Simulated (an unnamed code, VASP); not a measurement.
One calculation of Si, two programs

File POSCAR:

```
Si
1.0
    3.8321295590      0.0000000000      0.0000000000
   -1.9160647795      3.3187215487      0.0000000000
    0.0000000000      0.0000000000      6.2778046918
Si
4
Direct
    0.3333333333      0.6666666667     -0.0000494591
    0.6666666667      0.3333333333      0.4999505409
    0.3333333333      0.6666666667      0.3750494591
    0.6666666667      0.3333333333      0.8750494591
```

INCAR.step1

```
SYSTEM = Si
PREC = Accurate ; ENCUT = 520
EDIFF = 1E-5 ; ISMEAR = 0
SIGMA = 0.01 ; LREAL = .False.
LASPH = .True. ; NELM = 100
ALGO = Normal ; ISIF = 2
LWAVE = .True. ; LCHARG = .False.
NBANDS = 16 ; GGA = PE
```

INCAR.step2

```
SYSTEM = Si
PREC = Accurate ; ENCUT = 520
EDIFF = 1E-7 ; ISMEAR = 0
SIGMA = 0.01 ; LREAL = .False.
LASPH = .True. ; NELM = 100
ALGO = Normal ; ISIF = 2
LWAVE = .False. ; LCHARG = .False.
GGA = PE ; LHFCALC = .True.
HFSCREEN = 0.2079 ; PRECFOCK = Normal
NBANDS = 16 ; ISTART = 1
```

KPOINTS

```
regular mesh
0
Gamma
  6 6 4
  0 0 0
```

Input for the unnamed code:

```yaml
crystal:
  lattice:
    - [3.832129559, 0.0, 0.0]
    - [-1.9160647795, 3.3187215487, 0.0]
    - [0.0, 0.0, 6.2778046918]
  atoms:
    - { symbol: Si, position: [0.3333333333, 0.6666666667, -4.94591e-05] }
    - { symbol: Si, position: [0.6666666667, 0.3333333333, 0.4999505409] }
    - { symbol: Si, position: [0.3333333333, 0.6666666667, 0.3750494591] }
    - { symbol: Si, position: [0.6666666667, 0.3333333333, 0.8750494591] }
kpoints:
  mp_grid: { grid: [6, 6, 4] }
  band_path:
    path:
      - [0.0, 0.0, 0.0]
      - [0.5, 0.0, 0.0]
      - [0.3333333333, 0.3333333333, 0.0]
      - [0.0, 0.0, 0.5]
      - [0.5, 0.0, 0.5]
      - [0.3333333333, 0.3333333333, 0.5]
      - [0.0, 0.5, 0.0]
    npoints: 1
hamiltonian:
  xc: hse06
scf:
  occupations: { method: fixed }
  n_extra_bands: 5
output:
  forces: true
  stress: true
  eigenvalues: true
```

Change from the starting cell: uniaxial_z strain -1.0%.

Alike in both runs: task single point; functional HSE06; k mesh 6 × 6 × 4; no spin polarisation.

|  | VASP | unnamed code |
| --- | --- | --- |
| version | VASP 6.6.1 | unnamed code |
| potentials or method | VASP PAW PBE potentials, release 64 (Si) | plane waves, PAW |
| plane-wave cutoff (eV) | 520 | 420 |
| occupations | gaussian, width 0.01 eV | fixed |
| valence electrons in the cell | 16 | 16 |

VASP gave:

| Item | Value |
| --- | --- |
| gap on the k mesh at the Fermi level (eV) | 0.93 |
| pressure (GPa) | 0.5 |
| traceless stress, the component that is largest in VASP (GPa) | 1.02 |
| rms of the force components (eV/Å) | 0.012 |

Q: Which values does the unnamed code return?

A: gap on the k mesh at the Fermi level (eV): 0.92; pressure (GPa): 0.8; traceless stress, the component that is largest in VASP (GPa): 1.02; rms of the force components (eV/Å): 0.012.

Atom by atom the forces differ by 0.000 eV/Å (rms over components). The unnamed code's warnings: stress exchange threshold loose, stress scf threshold loose.

Cost of the runs:

- unnamed code: 23 s of wall time on 1 NVIDIA H100 GPU, with 2 threads of an AMD EPYC 7R13 (Zen 3).

Each run was timed once on a shared host, so it is rough. A run may also have computed things that aren't shown. The unnamed code was a development build.
